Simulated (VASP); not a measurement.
# NaOs3 (Pm-3m) in VASP: single point with PBE

Aim: the single point of NaOs3 with PBE.

Everything below comes from runs of VASP 6.6.1. Logs are shortened: lines on timing, memory, paths and dates and some standing lists are left out, and cuts for length are marked.

### 1 The cell of the first run

It takes space group Pm-3m (No. 221, cubic). Conventional cell: a = 4.504 Å, b = 4.504 Å, c = 4.504 Å, α = 90.00°, β = 90.00°, γ = 90.00°. Na (site symmetry m-3m) has 6 Os at 2.25 Å within 3.0 Å. Within 3.0 Å of Os (site symmetry 4/mmm) lie 2 Na at 2.25 Å.

### 2 Single point, PBE

INCAR

```
ALGO     = Normal         # electronic algorithm
EDIFF    = 1E-6           # SCF threshold, eV
ENCUT    = 600            # plane-wave cutoff, eV
GGA      = PE             # functional
GGA_COMPAT= F            
ISIF     = 2              # what is computed and relaxed
ISMEAR   = 0              # smearing method
LASPH    = T              # aspherical terms in the spheres
LCHARG   = F              # write CHGCAR
LREAL    = F              # projectors in reciprocal space
LWAVE    = F              # write WAVECAR
NBANDS   = 24             # bands
NELM     = 120            # most SCF steps
PREC     = Accurate       # precision mode
SIGMA    = 0.1            # smearing width, eV
```

KPOINTS

```
k-points
0
Gamma
  4 4 4
```

POSCAR

```
NaOs3
1.0
    4.5038780595      0.0000000000      0.0000000000
    0.0000000000      4.5038780595      0.0000000000
    0.0000000000      0.0000000000      4.5038780595
Na Os
1 3
Direct
    0.0000000000      0.0000000000      0.0000000000
    0.5000000000      0.0000000000      0.0000000000
    0.0000000000      0.5000000000      0.0000000000
    0.0000000000      0.0000000000      0.5000000000
```

Potentials or basis: VASP PAW PBE potentials, release 64 (Na_pv, Os).

Run with:

```console
$ cat potpaw_PBE.64/Na_pv/POTCAR potpaw_PBE.64/Os/POTCAR > POTCAR
$ mpirun -np 1 vasp_std > vasp.out
```

OUTCAR:

```text
EDIFF = 1E-6
   ENCUT = 600
   GGA = PE
   ISIF = 2
   ISMEAR = 0
   LASPH = T
   LREAL = F
   NELM = 120
   PREC = Accurate

 ion  position               nearest neighbor table
   1  0.000  0.000  0.000-   2 2.25   3 2.25   4 2.25   4 2.25   3 2.25   2 2.25
   2  0.500  0.000  0.000-   1 2.25   1 2.25   4 3.18   4 3.18   3 3.18   3 3.18   3 3.18   4 3.18
                             4 3.18   3 3.18
   3  0.000  0.500  0.000-   1 2.25   1 2.25   4 3.18   4 3.18   2 3.18   2 3.18   4 3.18   4 3.18
                             2 3.18   2 3.18
   4  0.000  0.000  0.500-   1 2.25   1 2.25   3 3.18   2 3.18   2 3.18   3 3.18   3 3.18   3 3.18
                             2 3.18   2 3.18

  LATTYP: Found a simple cubic cell.
 ALAT       =     4.5038780595

  Lattice vectors:

 A1 = (   4.5038780595,   0.0000000000,   0.0000000000)
 A2 = (   0.0000000000,   4.5038780595,   0.0000000000)
 A3 = (   0.0000000000,   0.0000000000,   4.5038780595)

Analysis of symmetry for initial positions (statically):
=====================================================================
 Subroutine PRICEL returns:
 Original cell was already a primitive cell.

 Routine SETGRP: Setting up the symmetry group for a
 simple cubic supercell.

 Subroutine GETGRP returns: Found 48 space group operations
 (whereof 48 operations were pure point group operations)
 out of a pool of 48 trial point group operations.

The static configuration has the point symmetry O_h .

Analysis of symmetry for dynamics (positions and initial velocities):
=====================================================================
 Subroutine PRICEL returns:
 Original cell was already a primitive cell.

 Routine SETGRP: Setting up the symmetry group for a
 simple cubic supercell.

 Subroutine GETGRP returns: Found 48 space group operations
 (whereof 48 operations were pure point group operations)
 out of a pool of 48 trial point group operations.

The dynamic configuration has the point symmetry O_h .

 Subroutine INISYM returns: Found 48 space group operations
 (whereof 48 operations are pure point group operations),
 and found     1 'primitive' translations

----------------------------------------------------------------------------------------

                                     Primitive cell

  volume of cell :      91.3608

  direct lattice vectors                    reciprocal lattice vectors
     4.503878059  0.000000000  0.000000000     0.222030878  0.000000000  0.000000000
     0.000000000  4.503878059  0.000000000     0.000000000  0.222030878  0.000000000
     0.000000000  0.000000000  4.503878059     0.000000000  0.000000000  0.222030878

  length of vectors
     4.503878059  4.503878059  4.503878059     0.222030878  0.222030878  0.222030878

  position of ions in fractional coordinates (direct lattice)
     0.000000000  0.000000000  0.000000000
     0.500000000  0.000000000  0.000000000
     0.000000000  0.500000000  0.000000000
     0.000000000  0.000000000  0.500000000

  ion indices of the primitive-cell ions
   primitive index   ion index
                 1           1
                 2           2
                 3           3
                 4           4

----------------------------------------------------------------------------------------

 KPOINTS: k-points

Automatic generation of k-mesh.
 Grid dimensions read from file:
 generate k-points for:    4    4    4

 Generating k-lattice:

  Cartesian coordinates                     Fractional coordinates (reciprocal lattice)
     0.055507720  0.000000000  0.000000000     0.250000000  0.000000000  0.000000000
     0.000000000  0.055507720  0.000000000     0.000000000  0.250000000  0.000000000
     0.000000000  0.000000000  0.055507720     0.000000000  0.000000000  0.250000000

  Length of vectors
     0.055507720  0.055507720  0.055507720

  Shift w.r.t. Gamma in fractional coordinates (k-lattice)
     0.000000000  0.000000000  0.000000000

 Subroutine IBZKPT returns following result:
 ===========================================

 Found     10 irreducible k-points:

 Following reciprocal coordinates:
            Coordinates               Weight
  0.000000  0.000000  0.000000      1.000000
  0.250000  0.000000  0.000000      6.000000
  0.500000  0.000000  0.000000      3.000000
  0.250000  0.250000  0.000000     12.000000
  0.500000  0.250000  0.000000     12.000000
  0.500000  0.500000  0.000000      3.000000
  0.250000  0.250000  0.250000      8.000000
  0.500000  0.250000  0.250000     12.000000
  0.500000  0.500000  0.250000      6.000000
  0.500000  0.500000  0.500000      1.000000
   k-points           NKPTS =     10   k-points in BZ     NKDIM =     10   number of bands    NBANDS=     24
   number of dos      NEDOS =    301   number of ions     NIONS =      4
   total plane-waves  NPLWV =  46656
   dimension x,y,z NGX =    36 NGY =   36 NGZ =   36
   dimension x,y,z NGXF=    72 NGYF=   72 NGZF=   72
   ions per type =               1   3
   NGX,Y,Z   is equivalent  to a cutoff of  13.29, 13.29, 13.29 a.u.
   NGXF,Y,Z  is equivalent  to a cutoff of  26.58, 26.58, 26.58 a.u.
 SYSTEM =  unknown system
   PREC   = accura    normal or accurate (medium, high low for compatibility)
   ISTART =      0    job   : 0-new  1-cont  2-samecut
   ICHARG =      2    charge: 1-file 2-atom 10-const
   ISPIN  =      1    spin polarized calculation?
   LNONCOLLINEAR =      F non collinear calculations
   LSORBIT =      F    spin-orbit coupling
   LASPH  =      T    aspherical Exc in radial PAW
   ENCUT  =  600.0 eV  44.10 Ry    6.64 a.u.   9.00  9.00  9.00*2*pi/ulx,y,z
   NELM   =    120;   NELMIN=  2; NELMDL= -5     # of ELM steps
   EDIFF  = 0.1E-05   stopping-criterion for ELM
   LREAL  =      F    real-space projection
   EDIFFG = 0.1E-04   stopping-criterion for IOM
   NSW    =      0    number of steps for IOM
   IBRION =     -1    ionic relax: 0-MD 1-quasi-New 2-CG
   NFREE  =      0    steps in history (QN), initial steepest desc. (CG)
   ISIF   =      2    stress and relaxation
   ISYM   =      2    0-nonsym 1-usesym 2-fastsym
   POTIM  = 0.5000    time-step for ionic-motion
   TEBEG  =    0.0;   TEEND  =   0.0 temperature during run
   PSTRESS=    0.0 pullay stress
   NELECT =      31.0000    total number of electrons
   NUPDOWN=      -1.0000    fix difference up-down
   EMIN   =  10.00;   EMAX   =-10.00  energy-range for DOS
   EFERMI =   0.00;   METHOD = LEGACY
   ISMEAR =     0;   SIGMA  =   0.10  broadening in eV -4-tet -1-fermi 0-gaus
   EFERMI_NEDOS =   21; number of points for ismear=-14 and -15
   IALGO  =     38    algorithm
   IMIX   =      4    mixing-type and parameters
     AMIX     =   0.40;   BMIX     =  1.00
     AMIX_MAG =   1.60;   BMIX_MAG =  1.00
  volume/ion in A,a.u.               =      22.84       154.13
  Fermi-wavevector in a.u.,A,eV,Ry     =   1.141849  2.157782 17.739544  1.303820
  Thomas-Fermi vector in A             =   2.278549
   LORBIT       =      0    0 simple, 1 ext, 2 COOP (PROOUT), +10 PAW based schemes
   GGA     = PE    functional components
   LHFCALC =     F    Hartree Fock is set to
   AEXX    =    0.0000 exact exchange contribution
   IVDW    =     0    specifies the selected vdW correction
   LEPSILON=     F    determine dielectric tensor
   LRPA    =     F    only Hartree local field effects (RPA)
 non-spin polarized calculation
 Gauss-broadening in eV      SIGMA  =   0.10
  energy-cutoff  :      600.00
  volume of cell :       91.36
 maximum number of plane-waves:      3112
 NGX is ok and might be reduce to    36

 number of electron      30.9999988 magnetization

 Free energy of the ion-electron system (eV)
  ---------------------------------------------------
  ext. energy  EPLUGINS =         0.00000000
  ---------------------------------------------------
  free energy    TOTEN  =       -16.67080236 eV

  energy without entropy =      -16.58649455  energy(sigma->0) =      -16.62864845

 E-fermi :   2.1582     XC(G=0): -10.1579

 val. band max:        2.1548952197   @ k =   0.5000   0.2500   0.2500
 cond. band min:       2.1665014229   @ k =   0.5000   0.5000   0.2500
 fundamental gap:      0.0116062032
 Fermi energy:         2.1581938247

 k-point     1 :       0.0000    0.0000    0.0000
  band No.  band energies     occupation
      1     -21.2684      2.00000
      2     -21.2684      2.00000
      3     -21.2684      2.00000
      4      -3.5617      2.00000
      5      -0.8118      2.00000
      6      -0.8118      2.00000
[... 16 lines left out ...]
     23       7.4030      0.00000
     24       7.4030      0.00000

 k-point     2 :       0.2500    0.0000    0.0000
  band No.  band energies     occupation
      1     -21.3383      2.00000
      2     -21.2713      2.00000
      3     -21.2713      2.00000
      4      -3.0197      2.00000
      5      -0.7226      2.00000
      6      -0.4551      2.00000
[... 16 lines left out ...]
     23       7.1997      0.00000
     24       9.6227      0.00000

 k-point     3 :       0.5000    0.0000    0.0000
  band No.  band energies     occupation
      1     -21.4073      2.00000
      2     -21.2742      2.00000
      3     -21.2742      2.00000
      4      -2.1516      2.00000
      5      -0.6232      2.00000
      6      -0.4122      2.00000
[... 16 lines left out ...]
     23       8.0839      0.00000
     24      10.0017      0.00000
[... 136 lines left out ...]
 k-point     9 :       0.5000    0.5000    0.2500
  band No.  band energies     occupation
      1     -21.4168      2.00000
      2     -21.4168      2.00000
      3     -21.3504      2.00000
      4      -1.0286      2.00000
      5      -1.0286      2.00000
      6      -0.9147      2.00000
[... 16 lines left out ...]
     23       7.8340      0.00000
     24       7.8340      0.00000

 k-point    10 :       0.5000    0.5000    0.5000
  band No.  band energies     occupation
      1     -21.4199      2.00000
      2     -21.4199      2.00000
      3     -21.4199      2.00000
      4      -1.2130      2.00000
      5      -1.2130      2.00000
      6      -1.2130      2.00000
[... 16 lines left out ...]
     23       5.9033      0.00000
     24       5.9033      0.00000

------------------------ aborting loop because EDIFF is reached ----------------------------------------

  FORCE on cell =-STRESS in cart. coord.  units (eV):
  Direction    XX          YY          ZZ          XY          YZ          ZX
  --------------------------------------------------------------------------------------
  -------------------------------------------------------------------------------------
  Total        0.2551374      0.2551374      0.2551374     -0.0000000     -0.0000000      0.0000000
  in kB        4.4742975      4.4742975      4.4742975     -0.0000000     -0.0000000      0.0000000
  external PRESSURE =       4.4742975 kB  Pullay stress =       0.0000000 kB

 VOLUME and BASIS-vectors are now :
 -----------------------------------------------------------------------------
  energy-cutoff  :      600.00
  volume of cell :       91.36
      direct lattice vectors                 reciprocal lattice vectors
     4.503878059  0.000000000  0.000000000     0.222030878  0.000000000  0.000000000
     0.000000000  4.503878059  0.000000000     0.000000000  0.222030878  0.000000000
     0.000000000  0.000000000  4.503878059     0.000000000  0.000000000  0.222030878

 POSITION                                       TOTAL-FORCE (eV/Angst)
 -----------------------------------------------------------------------------------
      0.00000      0.00000      0.00000         0.000000      0.000000      0.000000
      2.25194      0.00000      0.00000         0.000000      0.000000      0.000000
      0.00000      2.25194      0.00000         0.000000      0.000000      0.000000
      0.00000      0.00000      2.25194         0.000000      0.000000      0.000000
 -----------------------------------------------------------------------------------
    total drift:                                0.000000      0.000000     -0.000000

  FREE ENERGIE OF THE ION-ELECTRON SYSTEM (eV)
  ---------------------------------------------------
  free  energy   TOTEN  =       -16.6708023615 eV

  energy  without entropy=      -16.5864945469  energy(sigma->0) =      -16.62864845
```

Wall time 24 s (1 thread of Intel Xeon (Emerald Rapids), shared host); peak memory 0.21 GiB.

Results:

* Free energy: -16.6708 eV
* Pressure: 0.4 GPa
* Band gap on the k mesh: zero (an odd number of electrons rules out a gap without spin polarisation)

Caveat: spin-orbit coupling is left out, which moves the levels of the heavy elements.
